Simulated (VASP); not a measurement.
Sb: single point with PBEsol

Crystal: Sb.

```
Sb
1.0
     2.16244    1.24849    3.68786
    -2.16244    1.24849    3.68786
     0.00000   -2.49697    3.68786
Sb
2
Cartesian
  0.0000 0.0000 8.4607
  0.0000 0.0000 2.6029
```

```
Program             : VASP 6.6.1
Task                : single point
Functional          : PBEsol
Potentials or basis : VASP PAW PBE potentials, release 64 (Sb)
Cutoff              : 520 eV
k mesh              : 8 × 8 × 8
Occupations         : fermi-dirac, width 0.05 eV
Spin                : no spin polarisation
```

```
Pressure               : 0.2 GPa
Largest force          : 0.048 eV/Å
Band gap on the k mesh : zero (bands 5 and 6 overlap by 0.25 eV)
```

Forces on the atoms (eV/Å):
```
Sb   0.000  0.000 -0.048
Sb   0.000  0.000  0.048
```

Levels at points of the mesh, in eV from the Fermi level:
```csv
k point,band 2,band 3,band 4,band 5,band 6,band 7,band 8,band 9
"(0.00, 0.00, 0.00)",-4.75,-1.98,-1.85,-1.85,2.23,2.77,2.77,4.92
"(0.50, 0.00, 0.00)",-9.73,-1.84,-1.65,-0.32,-0.23,0.20,0.32,7.75
"(0.50, 0.50, 0.00)",-7.95,-5.58,-3.78,-3.76,1.51,5.03,5.46,7.08
"(0.50, 0.50, 0.50)",-9.12,-1.32,-1.32,-0.55,-0.05,-0.05,0.93,7.17
```

It took 26 s on 1 thread of AMD EPYC 9R45 96-Core Processor (Zen 5), on a shared host, peak memory 0.18 GiB.

Caveat: the PAW data sets were made with another functional, which shifts forces and pressure a little; spin-orbit coupling is left out, which moves the levels of the heavy elements.
